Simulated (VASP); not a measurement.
A run of VASP 6.6.1 is set up as follows.

The input INCAR:

```
SYSTEM = MgO2
ALGO = Normal
DIPOL = 0.5 0.5 0.289
EDIFF = 1E-7
EDIFFG = -0.025
ENCUT = 520
GGA = PE
GGA_COMPAT = .False.
IBRION = 2
IDIPOL = 3
ISIF = 2
ISMEAR = 0
ISPIN = 2
IVDW = 12
LASPH = .True.
LCHARG = .False.
LDIPOL = .True.
LORBIT = 11
LREAL = .False.
LWAVE = .False.
MAGMOM = 0 0 2
NELM = 200
NELMDL = -8
NELMIN = 4
NSW = 36
PREC = Accurate
SIGMA = 0.05
```

The input KPOINTS:

```
k-points
0
Gamma
  9 9 1
  0 0 0
```

Contents of POSCAR:

```
MgO2
1.0
    3.2945170974      0.0000000000      0.0000000000
   -1.6472585487      2.8531354995      0.0000000000
    0.0000000000      0.0000000000     15.5000000000
Mg O
1 2
Selective dynamics
Direct
    0.3333333333      0.6666666667      0.2580645161  F F F
    0.6666666667      0.3333333333      0.2580645161  F F F
    0.6666666667      1.3333333333      0.3507344677  F F T
```

Potentials or basis: VASP PAW PBE potentials, release 64 (Mg, O).

Launch:

```sh
$ cat potpaw_PBE.64/Mg/POTCAR potpaw_PBE.64/O/POTCAR > POTCAR
$ mpirun -np 1 vasp_std > vasp.out
```

Q: Estimate the net moment.

A: -0.04 μB per cell.

Q: What does it give for the energy gained by relaxing?

A: 20.2 meV/atom.

The path:
| step | energy change (eV) | largest force on free atoms (eV/Å) | pressure (GPa) |
| --- | --- | --- | --- |
| 1 | 0.0000 | 1.8818 | 2.49 |
| 2 | -0.0551 | 0.4780 | 1.16 |
| 3 | -0.0605 | 0.0033 | 1.44 |

The PBE+D3(BJ) relaxation behind this (3 atoms in its input) took 3.6 min of wall time on one MPI rank of AMD EPYC 9R45 (Zen 5). The host was shared with other jobs.
